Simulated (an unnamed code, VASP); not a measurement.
**One calculation of WSO, two programs**

```
CELL_PARAMETERS angstrom
2.99207 0.00000 0.00000
-1.49603 2.61712 0.00000
0.00000 0.00000 30.21242
ATOMIC_POSITIONS crystal
W 0.33362 0.66725 0.30307
O 0.66639 0.33278 0.34111
S 0.66665 0.33330 0.24949
```

Change from the starting cell: uniaxial_y strain +1.0%.

Alike in both runs: task single point; functional PBE; k mesh 12 × 12 × 1; occupations fermi-dirac, width 0.02 eV; no spin polarisation.

|  | VASP | unnamed code |
| --- | --- | --- |
| version | VASP 6.6.1 | unnamed code |
| potentials or method | VASP PAW PBE potentials, release 64 (W_sv, O_h, S) | plane waves, PAW |
| plane-wave cutoff (eV) | 1000 | 420 |
| valence electrons in the cell | 26 | 26 |

|  | VASP | unnamed code | unnamed code less VASP |
| --- | --- | --- | --- |
| gap on the k mesh at the Fermi level (eV) | 1.44 | 1.43 | -0.001 |
| rms of the force components (eV/Å) | 0.213 | 0.171 | -0.0420 |

Atom by atom the forces differ by 0.067 eV/Å (rms over components). The unnamed code's warnings: xc potential rough in thin density.

Neither program's run includes spin-orbit coupling.

Time and hardware:

- unnamed code: 8.3 s of wall time on 4 threads of an Arm Neoverse V1, started by `dft run input.yaml --threads 4 --pin off --max-ram 5529MiB --backend cpu --events-out ev --progress --plain --runs-dir out`.

Each run was timed once on a host shared with other jobs, which can slow it. A run may also have computed things that aren't shown. The unnamed code was a development build. These times show the scale of the cost.
